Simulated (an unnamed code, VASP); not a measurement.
**SiPdPt3: VASP beside the unnamed code**

```
Si Pd Pt
1.0
     4.81742    0.00000    0.00000
     0.00000    4.81742    0.00000
     0.00000    0.00000    4.81742
Si Pd Pt
1 1 3
Direct
  0.00000 0.00000 0.00000
  0.50000 0.50000 0.50000
  0.00000 0.50000 0.50000
  0.50000 0.00000 0.50000
  0.50000 0.50000 0.00000
```

Alike in both runs: task single point; functional PBE; k mesh 4 × 4 × 4; occupations gaussian, width 0.1 eV; collinear spin.

|  | VASP | unnamed code |
| --- | --- | --- |
| version | VASP 6.6.1 | unnamed code |
| potentials or method | VASP PAW PBE potentials, release 64 (Si, Pd, Pt) | scalar-relativistic, plane waves, PAW |
| plane-wave cutoff (eV) | 500 | 420 |
| valence electrons in the cell | 44 | 76 |

```csv
,VASP,unnamed code,unnamed code less VASP
gap on the k mesh at the Fermi level (eV),none,none,-
pressure (GPa),-0.3,0.0,+0.34
net moment per atom (μB),0.00,0.00,0.000
```

A gap of «none» marks a metal or a gap that the smearing closes. VASP's potentials hold 44 valence electrons a cell and the unnamed code's 76, so a difference there can come from the potentials and not from the codes. The unnamed code's warnings: seeded moment not kept.

Neither program's run includes spin-orbit coupling.

Cost of the runs:

- unnamed code: 4.9 s of wall time on 1 thread of an Intel Xeon 6975P-C (Granite Rapids), started by `dft run input.yaml --threads 1 --pin off --max-ram 2560MiB --backend cpu --events-out ev --progress --plain --runs-dir out`.

Each time is that of a single run on a shared host, so it is rough. A run may also have computed things that aren't shown. The unnamed code was a development build.
